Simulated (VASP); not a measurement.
Wanted: the native input for a VASP 6.6.1 run.

```
Task                   : single point
Functional             : r2SCAN
Potentials or basis    : VASP PAW PBE potentials, release 64 (Te, Ta_pv)
Cutoff                 : 550 eV
k mesh                 : 8 × 8 × 8
Occupations            : fermi-dirac, width 0.1 eV
Spin                   : no spin polarisation
Dipole correction      : no
Further INCAR settings : ALGO = Normal; EDIFF = 1e-06; NBANDS = 21
```

Crystal: Ta2Te.

```
CELL_PARAMETERS angstrom
0.00000 3.54821 3.54821
3.54821 0.00000 3.54821
3.54821 3.54821 0.00000
ATOMIC_POSITIONS crystal
Te 0.00000 0.00000 0.00000
Ta 0.25000 0.25000 0.25000
Ta 0.75000 0.75000 0.75000
```

One way to write it, as run:

POSCAR

```
Ta2Te
1.0
    0.0000000000      3.5482140000      3.5482140000
    3.5482140000      0.0000000000      3.5482140000
    3.5482140000      3.5482140000      0.0000000000
Te Ta
1 2
Direct
    0.0000000000      0.0000000000      0.0000000000
    0.2500000000      0.2500000000      0.2500000000
    0.7500000000      0.7500000000      0.7500000000
```

INCAR.step1

```
SYSTEM = Ta2Te
PREC = Accurate ; ENCUT = 550
ISMEAR = -1 ; SIGMA = 0.1
LREAL = .False. ; LASPH = .True.
NELM = 120 ; NBANDS = 21
GGA = PE ; ALGO = Normal
EDIFF = 1E-5 ; LWAVE = .True.
LCHARG = .False. ; GGA_COMPAT = .False.
```

INCAR.step2

```
SYSTEM = Ta2Te
PREC = Accurate ; ENCUT = 550
EDIFF = 1E-6 ; ISMEAR = -1
SIGMA = 0.1 ; LREAL = .False.
LASPH = .True. ; NELM = 120
ALGO = Normal ; ISIF = 2
LWAVE = .False. ; LCHARG = .False.
METAGGA = R2SCAN ; LMIXTAU = .True.
NBANDS = 21 ; ISTART = 1
GGA_COMPAT = .False.
```

KPOINTS

```
Automatic mesh
0
Gamma
  8 8 8
  0 0 0
```

Potentials or basis: VASP PAW PBE potentials, release 64 (Te, Ta_pv).

The run is started by

```sh
$ cat potpaw_PBE.64/Te/POTCAR potpaw_PBE.64/Ta_pv/POTCAR > POTCAR
$ cp INCAR.step1 INCAR
$ mpirun -np 1 vasp_std > vasp.out
$ cp INCAR.step2 INCAR
$ mpirun -np 1 vasp_std > vasp.out
```

It gave:

The pressure is -21.4 GPa and the band gap on the k mesh is zero (bands 14 and 15 overlap by 1.85 eV).

Caveat: the cell stands under tension; the PAW data sets were made with another functional, which shifts forces and pressure a little; spin-orbit coupling is left out, which moves the levels of the heavy elements.

Wall time 4.9 min on 1 thread of Intel Xeon 8481C, on a shared host, peak memory 0.29 GiB.
